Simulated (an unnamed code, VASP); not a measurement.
## Two plane-wave programs on PbS

The input INCAR:

```
SYSTEM = PbS
PREC = Accurate
ENCUT = 520
EDIFF = 1E-6
ISMEAR = -1
SIGMA = 0.05
LREAL = .FALSE.
LASPH = .TRUE.
NELM = 80
ALGO = Normal
ISIF = 2
LWAVE = .FALSE.
LCHARG = .FALSE.
GGA = PS
NBANDS = 17
```

Contents of KPOINTS:

```
Automatic mesh
0
G
  7 7 7
  0 0 0
```

POSCAR

```
PbS
1.0
    3.6536590000      0.0000000000      0.0000000000
    0.0000000000      3.6536590000      0.0000000000
    0.0000000000      0.0000000000      3.6536590000
Pb S
1 1
Direct
    0.0000000000      0.0000000000      0.0000000000
    0.5000000000      0.5000000000      0.5000000000
```

input.yaml

```yaml
crystal:
  lattice:
    - [3.653659, 0.0, 0.0]
    - [0.0, 3.653659, 0.0]
    - [0.0, 0.0, 3.653659]
  atoms:
    - { symbol: Pb, position: [0.0, 0.0, 0.0] }
    - { symbol: S, position: [0.5, 0.5, 0.5] }
hamiltonian:
  xc: pbesol
  pseudopotentials: { kind: paw }
kpoints:
  mp_grid: { grid: [7, 7, 7] }
  band_path:
    path:
      - [[0.0, 0.0, 0.0], [0.0, 0.5, 0.0], [0.5, 0.5, 0.0], [0.0, 0.0, 0.0], [0.5, 0.5, 0.5], [0.0, 0.5, 0.0]]
      - [[0.5, 0.5, 0.0], [0.5, 0.5, 0.5]]
    npoints: 14
scf:
  occupations: { method: fermi_dirac, width: 0.05 }
  n_extra_bands: 6
output:
  forces: true
  stress: true
  eigenvalues: true
  fatbands: false
```

Alike in both runs: functional PBEsol; k mesh 7 × 7 × 7; occupations fermi-dirac, width 0.05 eV; no spin polarisation.

|  | VASP | unnamed code |
| --- | --- | --- |
| version | VASP 6.6.1 | unnamed code |
| potentials or method | VASP PAW PBE potentials, release 64 (Pb_d, S) | unnamed-code PAW |
| plane-wave cutoff (eV) | 520 | 420 |
| valence electrons in the cell | 20 | 20 |
| task | single point | band structure |

```tsv
	VASP	unnamed code	unnamed code less VASP
gap on the k mesh at the Fermi level (eV)	none	none	-
pressure (GPa)	-3.6	-3.5	+0.04
```

VASP's potentials were made for PBE, not for PBEsol. A gap of «none» marks a metal or a gap that the smearing closes. The functional is the same, so the differences come from potentials, cutoffs and numerics.

Neither program's run includes spin-orbit coupling.

Run times:

- unnamed code: 1.4 s of wall time on 2 threads of an Arm Neoverse V2, started by `dft run input.yaml --threads 2 --pin off --max-ram 5632MiB --backend cpu --events-out ev --progress --plain --runs-dir out`.

Each run was timed once on a shared host, so it is rough. A run may also have computed things that aren't shown. The unnamed code was a development build. These times show the scale of the cost.
